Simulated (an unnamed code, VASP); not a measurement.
One calculation of InW4, two programs

```
In W
1.0
     5.34094    0.00000    0.00000
    -2.67047    4.62539    0.00000
     0.00000    0.00000    4.97635
In W
1 4
Direct
  0.00000 0.00000 0.00000
  0.50000 0.00000 0.00000
  0.00000 0.50000 0.00000
  0.50000 0.50000 0.00000
  0.00000 0.00000 0.50000
```

Alike in both runs: functional PBE; k mesh 12 × 12 × 8; occupations gaussian, width 0.1 eV; no spin polarisation.

The unnamed code relaxed the structure, and its values are those at the end. VASP's run is a single point on that final structure, the one shown.

|  | VASP | unnamed code |
| --- | --- | --- |
| version | VASP 6.6.1 | unnamed code |
| potentials or method | VASP PAW PBE potentials, release 64 (In_d, W_sv) | scalar-relativistic, plane waves, PAW |
| plane-wave cutoff (eV) | 520 | 420 |
| valence electrons in the cell | 69 | 69 |

|  | VASP | unnamed code | unnamed code less VASP |
| --- | --- | --- | --- |
| gap on the k mesh at the Fermi level (eV) | none | none | - |
| pressure (GPa) | 0.3 | 0.0 | -0.25 |

A gap of «none» marks a metal or a gap that the smearing closes. The functional is the same, so the differences come from potentials, cutoffs and numerics.

Spin-orbit coupling is off throughout.

Run times:

|  | unnamed code | VASP |
| --- | --- | --- |
| wall time | 102 s | not given |
| run on | 1 thread | 1 core |
| processor | Intel Xeon at 2.7 GHz | AMD EPYC 7R13 |
| launch command | `dft run input.yaml --threads 1 --pin off --max-ram 2560MiB --backend cpu --events-out ev --progress --plain --runs-dir out` | `mpirun -np 1 vasp_std > vasp.out` |

Each time is that of a single run on a host shared with other jobs, which can slow it. The unnamed code's time covers its whole relaxation, of 4 steps. The unnamed code was a development build. These times show the scale of the cost.
